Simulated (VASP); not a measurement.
# PbO2 (Fm-3m) in VASP: single point with PBEsol

Aim: the single point of PbO2 with PBEsol.

Program: VASP 6.6.1. These are calculated values, not measurements. Logs are shortened: lines on timing, memory, paths and dates and some standing lists are left out, and cuts for length are marked.

### 1 The cell of the first run

The structure is cubic, space group Fm-3m (No. 225). Conventional cell: a = 5.140 Å, b = 5.140 Å, c = 5.140 Å, α = 90.00°, β = 90.00°, γ = 90.00°. Pb (site symmetry m-3m) has 8 O at 2.23 Å within 2.9 Å. O (site symmetry -43m) has 4 Pb at 2.23 Å and 6 O at 2.57 Å within 2.9 Å.

### 2 Single point, PBEsol

INCAR

```
SYSTEM = PbO2
  ALGO = Normal
  EDIFF = 1E-6
  ENCUT = 600
  GGA = PS
  GGA_COMPAT = .False.
  ISIF = 2
  ISMEAR = 0
  LASPH = .True.
  LCHARG = .False.
  LREAL = .False.
  LWAVE = .False.
  NBANDS = 20
  NELM = 120
  PREC = Accurate
  SIGMA = 0.1
```

KPOINTS

```
k-points
0
Gamma
  6 6 6
  0 0 0
```

POSCAR

```
PbO2
1.0
    0.0000000000      2.5700000000      2.5700000000
    2.5700000000      0.0000000000      2.5700000000
    2.5700000000      2.5700000000      0.0000000000
Pb O
1 2
Direct
    0.0000000000      0.0000000000      0.0000000000
    0.2500000000      0.2500000000      0.2500000000
    0.7500000000      0.7500000000      0.7500000000
```

Potentials or basis: VASP PAW PBE potentials, release 64 (Pb_d, O).

Launch:

```console
> cat potpaw_PBE.64/Pb_d/POTCAR potpaw_PBE.64/O/POTCAR > POTCAR
> mpirun -np 1 vasp_std > vasp.out
```

OUTCAR:

```text
SYSTEM = PbO2
   EDIFF = 1E-6
   ENCUT = 600
   GGA = PS
   ISIF = 2
   ISMEAR = 0
   LASPH = .True.
   LREAL = .False.
   NELM = 120
   PREC = Accurate

 ion  position               nearest neighbor table
   1  0.000  0.000  0.000-   3 2.23   3 2.23   3 2.23   2 2.23   3 2.23   2 2.23   2 2.23   2 2.23

   2  0.250  0.250  0.250-   1 2.23   1 2.23   1 2.23   1 2.23
   3  0.750  0.750  0.750-   1 2.23   1 2.23   1 2.23   1 2.23

  LATTYP: Found a face centered cubic cell.
 ALAT       =     5.1400000000

  Lattice vectors:

 A1 = (   0.0000000000,   2.5700000000,   2.5700000000)
 A2 = (   2.5700000000,   0.0000000000,   2.5700000000)
 A3 = (   2.5700000000,   2.5700000000,   0.0000000000)

Analysis of symmetry for initial positions (statically):
=====================================================================
 Subroutine PRICEL returns:
 Original cell was already a primitive cell.

 Routine SETGRP: Setting up the symmetry group for a
 face centered cubic supercell.

 Subroutine GETGRP returns: Found 48 space group operations
 (whereof 48 operations were pure point group operations)
 out of a pool of 48 trial point group operations.

The static configuration has the point symmetry O_h .

Analysis of symmetry for dynamics (positions and initial velocities):
=====================================================================
 Subroutine PRICEL returns:
 Original cell was already a primitive cell.

 Routine SETGRP: Setting up the symmetry group for a
 face centered cubic supercell.

 Subroutine GETGRP returns: Found 48 space group operations
 (whereof 48 operations were pure point group operations)
 out of a pool of 48 trial point group operations.

The dynamic configuration has the point symmetry O_h .

 Subroutine INISYM returns: Found 48 space group operations
 (whereof 48 operations are pure point group operations),
 and found     1 'primitive' translations

----------------------------------------------------------------------------------------

                                     Primitive cell

  volume of cell :      33.9492

  direct lattice vectors                    reciprocal lattice vectors
     0.000000000  2.570000000  2.570000000    -0.194552529  0.194552529  0.194552529
     2.570000000  0.000000000  2.570000000     0.194552529 -0.194552529  0.194552529
     2.570000000  2.570000000  0.000000000     0.194552529  0.194552529 -0.194552529

  length of vectors
     3.634528855  3.634528855  3.634528855     0.336974865  0.336974865  0.336974865

  position of ions in fractional coordinates (direct lattice)
     0.000000000  0.000000000  0.000000000
     0.250000000  0.250000000  0.250000000
     0.750000000  0.750000000  0.750000000

  ion indices of the primitive-cell ions
   primitive index   ion index
                 1           1
                 2           2
                 3           3

----------------------------------------------------------------------------------------

 KPOINTS: k-points

Automatic generation of k-mesh.
 Grid dimensions read from file:
 generate k-points for:    6    6    6

 Generating k-lattice:

  Cartesian coordinates                     Fractional coordinates (reciprocal lattice)
    -0.032425422  0.032425422  0.032425422     0.166666667  0.000000000  0.000000000
     0.032425422 -0.032425422  0.032425422     0.000000000  0.166666667  0.000000000
     0.032425422  0.032425422 -0.032425422     0.000000000  0.000000000  0.166666667

  Length of vectors
     0.056162478  0.056162478  0.056162478

  Shift w.r.t. Gamma in fractional coordinates (k-lattice)
     0.000000000  0.000000000  0.000000000

 Subroutine IBZKPT returns following result:
 ===========================================

 Found     16 irreducible k-points:

 Following reciprocal coordinates:
            Coordinates               Weight
  0.000000  0.000000  0.000000      1.000000
  0.166667  0.000000  0.000000      8.000000
  0.333333  0.000000  0.000000      8.000000
  0.500000  0.000000  0.000000      4.000000
  0.166667  0.166667  0.000000      6.000000
  0.333333  0.166667  0.000000     24.000000
[... 8 lines left out ...]
 -0.333333  0.333333  0.166667     24.000000
 -0.333333  0.500000  0.166667     12.000000
   k-points           NKPTS =     16   k-points in BZ     NKDIM =     16   number of bands    NBANDS=     20
   number of dos      NEDOS =    301   number of ions     NIONS =      3
   total plane-waves  NPLWV =  27000
   dimension x,y,z NGX =    30 NGY =   30 NGZ =   30
   dimension x,y,z NGXF=    60 NGYF=   60 NGZF=   60
   ions per type =               1   2
   NGX,Y,Z   is equivalent  to a cutoff of  13.72, 13.72, 13.72 a.u.
   NGXF,Y,Z  is equivalent  to a cutoff of  27.44, 27.44, 27.44 a.u.
 SYSTEM =  PbO2
   PREC   = accura    normal or accurate (medium, high low for compatibility)
   ISTART =      0    job   : 0-new  1-cont  2-samecut
   ICHARG =      2    charge: 1-file 2-atom 10-const
   ISPIN  =      1    spin polarized calculation?
   LNONCOLLINEAR =      F non collinear calculations
   LSORBIT =      F    spin-orbit coupling
   LASPH  =      T    aspherical Exc in radial PAW
   ENCUT  =  600.0 eV  44.10 Ry    6.64 a.u.   7.26  7.26  7.26*2*pi/ulx,y,z
   NELM   =    120;   NELMIN=  2; NELMDL= -5     # of ELM steps
   EDIFF  = 0.1E-05   stopping-criterion for ELM
   LREAL  =      F    real-space projection
   EDIFFG = 0.1E-04   stopping-criterion for IOM
   NSW    =      0    number of steps for IOM
   IBRION =     -1    ionic relax: 0-MD 1-quasi-New 2-CG
   NFREE  =      0    steps in history (QN), initial steepest desc. (CG)
   ISIF   =      2    stress and relaxation
   ISYM   =      2    0-nonsym 1-usesym 2-fastsym
   POTIM  = 0.5000    time-step for ionic-motion
   TEBEG  =    0.0;   TEEND  =   0.0 temperature during run
   PSTRESS=    0.0 pullay stress
   NELECT =      26.0000    total number of electrons
   NUPDOWN=      -1.0000    fix difference up-down
   EMIN   =  10.00;   EMAX   =-10.00  energy-range for DOS
   EFERMI =   0.00;   METHOD = LEGACY
   ISMEAR =     0;   SIGMA  =   0.10  broadening in eV -4-tet -1-fermi 0-gaus
   EFERMI_NEDOS =   21; number of points for ismear=-14 and -15
   IALGO  =     38    algorithm
   IMIX   =      4    mixing-type and parameters
     AMIX     =   0.40;   BMIX     =  1.00
     AMIX_MAG =   1.60;   BMIX_MAG =  1.00
  volume/ion in A,a.u.               =      11.32        76.37
  Fermi-wavevector in a.u.,A,eV,Ry     =   1.497808  2.830447 30.523704  2.243429
  Thomas-Fermi vector in A             =   2.609648
   LORBIT       =      0    0 simple, 1 ext, 2 COOP (PROOUT), +10 PAW based schemes
   GGA     = PS    functional components
   LHFCALC =     F    Hartree Fock is set to
   AEXX    =    0.0000 exact exchange contribution
   IVDW    =     0    specifies the selected vdW correction
   LEPSILON=     F    determine dielectric tensor
   LRPA    =     F    only Hartree local field effects (RPA)
 non-spin polarized calculation
 Gauss-broadening in eV      SIGMA  =   0.10
  energy-cutoff  :      600.00
  volume of cell :       33.95
 maximum number of plane-waves:      1158
 NGX is ok and might be reduce to    30

 number of electron      25.9999996 magnetization

 Free energy of the ion-electron system (eV)
  ---------------------------------------------------
  ext. energy  EPLUGINS =         0.00000000
  ---------------------------------------------------
  free energy    TOTEN  =       -16.55189132 eV

  energy without entropy =      -16.55068561  energy(sigma->0) =      -16.55128846

 E-fermi :   7.6698     XC(G=0): -12.2556

 val. band max:        7.5720204307   @ k =  -0.3333   0.5000   0.1667
 cond. band min:       8.5716391663   @ k =   0.1667   0.1667   0.0000
 fundamental gap:      0.9996187356
 Fermi energy:         7.6698398532

 k-point     1 :       0.0000    0.0000    0.0000
  band No.  band energies     occupation
      1     -12.2631      2.00000
      2      -8.3624      2.00000
      3      -8.3624      2.00000
      4      -8.3624      2.00000
      5      -8.3256      2.00000
      6      -7.9006      2.00000
[... 12 lines left out ...]
     19      23.7969      0.00000
     20      23.7969      0.00000

 k-point     2 :       0.1667    0.0000    0.0000
  band No.  band energies     occupation
      1     -11.9813      2.00000
      2      -9.4888      2.00000
      3      -8.3089      2.00000
      4      -8.3089      2.00000
      5      -7.9036      2.00000
      6      -7.9036      2.00000
[... 12 lines left out ...]
     19      23.6587      0.00000
     20      23.6587      0.00000

 k-point     3 :       0.3333    0.0000    0.0000
  band No.  band energies     occupation
      1     -11.4363      2.00000
      2     -10.0615      2.00000
      3      -8.2374      2.00000
      4      -8.2374      2.00000
      5      -7.8675      2.00000
      6      -7.8675      2.00000
[... 12 lines left out ...]
     19      23.5070      0.00000
     20      23.7590      0.00000

 k-point     4 :       0.5000    0.0000    0.0000
  band No.  band energies     occupation
      1     -11.2989      2.00000
      2      -9.9666      2.00000
      3      -8.2243      2.00000
      4      -8.2243      2.00000
      5      -7.8231      2.00000
      6      -7.8231      2.00000
[... 12 lines left out ...]
     19      23.3810      0.00000
     20      23.3810      0.00000

 k-point     5 :       0.1667    0.1667    0.0000
  band No.  band energies     occupation
      1     -11.8764      2.00000
      2      -9.7091      2.00000
      3      -8.2591      2.00000
      4      -8.2591      2.00000
      5      -7.9509      2.00000
      6      -7.8732      2.00000
[... 12 lines left out ...]
     19      23.7720      0.00000
     20      23.8949      0.00000
[... 169 lines left out ...]
      6      -7.7903      2.00000
[... 12 lines left out ...]
     19      23.7310      0.00000
     20      25.6410      0.00000

 k-point    14 :       0.5000    0.3333    0.1667
  band No.  band energies     occupation
      1     -10.9199      2.00000
      2     -10.6312      2.00000
      3      -8.0576      2.00000
      4      -8.0431      2.00000
      5      -7.8937      2.00000
      6      -7.6042      2.00000
[... 12 lines left out ...]
     19      23.8900      0.00000
     20      25.7670      0.00000

 k-point    15 :      -0.3333    0.3333    0.1667
  band No.  band energies     occupation
      1     -10.8844      2.00000
      2     -10.5864      2.00000
      3      -8.0396      2.00000
      4      -8.0040      2.00000
      5      -7.8646      2.00000
      6      -7.0485      2.00000
[... 12 lines left out ...]
     19      24.0114      0.00000
     20      25.7508      0.00000

 k-point    16 :      -0.3333    0.5000    0.1667
  band No.  band energies     occupation
      1     -10.8731      2.00000
      2     -10.5520      2.00000
      3      -8.0897      2.00000
      4      -7.9059      2.00000
      5      -7.8480      2.00000
      6      -7.3234      2.00000
[... 12 lines left out ...]
     19      24.6713      0.00000
     20      24.8827      0.00000

------------------------ aborting loop because EDIFF is reached ----------------------------------------

  FORCE on cell =-STRESS in cart. coord.  units (eV):
  Direction    XX          YY          ZZ          XY          YZ          ZX
  --------------------------------------------------------------------------------------
  -------------------------------------------------------------------------------------
  Total        4.6541735      4.6541735      4.6541735      0.0000000     -0.0000000     -0.0000000
  in kB      219.6462475    219.6462475    219.6462475      0.0000000     -0.0000000     -0.0000000
  external PRESSURE =     219.6462475 kB  Pullay stress =       0.0000000 kB

 VOLUME and BASIS-vectors are now :
 -----------------------------------------------------------------------------
  energy-cutoff  :      600.00
  volume of cell :       33.95
      direct lattice vectors                 reciprocal lattice vectors
     0.000000000  2.570000000  2.570000000    -0.194552529  0.194552529  0.194552529
     2.570000000  0.000000000  2.570000000     0.194552529 -0.194552529  0.194552529
     2.570000000  2.570000000  0.000000000     0.194552529  0.194552529 -0.194552529

 POSITION                                       TOTAL-FORCE (eV/Angst)
 -----------------------------------------------------------------------------------
      0.00000      0.00000      0.00000        -0.000000      0.000000     -0.000000
      1.28500      1.28500      1.28500        -0.000000     -0.000000     -0.000000
      3.85500      3.85500      3.85500         0.000000      0.000000      0.000000
 -----------------------------------------------------------------------------------
    total drift:                                0.000000     -0.000000      0.000000

  FREE ENERGIE OF THE ION-ELECTRON SYSTEM (eV)
  ---------------------------------------------------
  free  energy   TOTEN  =       -16.5518913172 eV

  energy  without entropy=      -16.5506856124  energy(sigma->0) =      -16.55128846
```

It took 31 s on 1 thread of Intel Xeon (Emerald Rapids), shared host; peak memory 0.17 GiB.

Results:

* Free energy: -16.5519 eV
* Pressure: 22.0 GPa
* Band gap on the k mesh: zero (bands 13 and 14 overlap by 1.55 eV)

Caveat: the cell stands under pressure; the PAW data sets were made with another functional, which shifts forces and pressure a little; spin-orbit coupling is left out, which moves the levels of the heavy elements.

The gap in the log of VASP goes by the Fermi energy; the results here count the filled bands.